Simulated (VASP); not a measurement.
ZnS: single point with LDA

ZnS:

```
Zn S
1.0
     2.70465   -2.70465    0.00000
     2.70465    0.00000   -2.70465
     5.95023    4.86837    5.40930
Zn S
3 3
Direct
  0.64166 0.66667 0.12503
  0.84166 0.00000 0.79170
  0.24166 0.33333 0.45837
  0.49166 0.66667 0.87503
  0.89166 0.00000 0.54170
  0.29166 0.33333 0.20837
```

This cell differs from its parent crystal: the part above a cut slid along it.

```json
{
  "Program": "VASP 6.6.1",
  "Task": "single point",
  "Functional": "LDA",
  "Potentials or basis": "VASP PAW LDA potentials, release 64 (Zn, S)",
  "Cutoff": "520 eV",
  "k mesh": "8 × 8 × 3",
  "Occupations": "gaussian, width 0.05 eV",
  "Spin": "no spin polarisation",
  "Dipole correction": "no",
  "Further INCAR settings": "ALGO = Normal; EDIFF = 1e-06; NBANDS = 36"
}
```

```json
{
 "Pressure": "-4.9 GPa",
 "Largest force": "0.635 eV/Å",
 "Band gap on the k mesh": "1.60 eV"
}
```

Forces in eV/Å, atoms in the order of the input:
```
Zn  -0.314  0.129 -0.113
Zn  -0.045  0.082 -0.051
Zn   0.007  0.060  0.048
S    0.554 -0.279  0.135
S   -0.017 -0.069 -0.035
S   -0.185  0.076  0.015
```

Stress tensor (GPa, compression positive):
```
-6.74  0.11 -1.22
 0.11 -3.63  1.24
-1.22  1.24 -4.33
```

Levels at points of the mesh, in eV from the valence-band top:
```
           k point  band 23  band 24  band 25  band 26  band 27  band 28  band 29  band 30  band 31  band 32
(0.00, 0.00, 0.00)    -0.77    -0.68    -0.32    -0.18     0.00     1.60     3.02     3.12     5.85     6.08
(0.50, 0.00, 0.00)    -2.35    -1.87    -1.77    -1.38    -1.34     2.60     3.53     3.94     4.16     5.61
(0.50, 0.50, 0.00)    -2.32    -2.25    -1.77    -1.41    -1.35     3.06     3.59     3.83     4.09     5.10
(0.00, 0.50, 0.00)    -2.28    -2.07    -2.02    -1.39    -1.32     2.98     3.49     3.85     3.97     5.79
```

Run time: 2.3 min on 1 thread of Intel(R) Xeon(R) 6975P-C (Granite Rapids), on a shared host, peak memory 0.41 GiB.

Caveat: the cell differs from its parent crystal (the part above a cut slid along it); the cell stands under tension.
